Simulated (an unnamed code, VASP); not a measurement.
# C in VASP and in the unnamed code

```
CELL_PARAMETERS angstrom
2.48348 0.00000 0.00000
-1.24174 2.15075 0.00000
0.00000 0.00000 4.09452
ATOMIC_POSITIONS crystal
C 0.33333 0.66667 0.99976
C 0.66667 0.33333 0.49976
C 0.33333 0.66667 0.37424
C 0.66667 0.33333 0.87424
```

Change from the starting cell: strained cell.

Alike in both runs: functional LDA; k mesh 9 × 9 × 6; occupations gaussian, width 0.02 eV; no spin polarisation.

The unnamed code relaxed the structure, and its values are those at the end. VASP's run is a single point on that final structure, the one shown.

|  | VASP | unnamed code |
| --- | --- | --- |
| version | VASP 6.6.1 | unnamed code |
| potentials or method | VASP PAW LDA potentials, release 64 (C_h), cutoff 910 eV | scalar-relativistic, plane waves, PAW |
| valence electrons in the cell | 16 | 16 |

```tsv
	VASP	unnamed code	unnamed code less VASP
gap on the k mesh at the Fermi level (eV)	3.00	3.02	+0.020
least direct gap on the mesh (eV)	4.86	4.86	+0.004
```

LDA's correlation is that of Perdew and Zunger in VASP and of Perdew and Wang (1992) in the unnamed code. The unnamed code's warnings: stress scf threshold loose.

Noted on VASP's run: the cutoff is short for stress, so the pressure is rough.

Time and hardware:

- unnamed code: 0.69 s of wall time on 4 threads of an Arm Neoverse V1, started by `dft run input.yaml --threads 4 --pin off --max-ram 10240MiB --backend cpu --events-out ev --progress --plain --runs-dir out`.

Each run was timed once on a host shared with other jobs, which can slow it. The unnamed code's time covers its whole relaxation, of 2 steps. The unnamed code was a development build. These times show the scale of the cost.
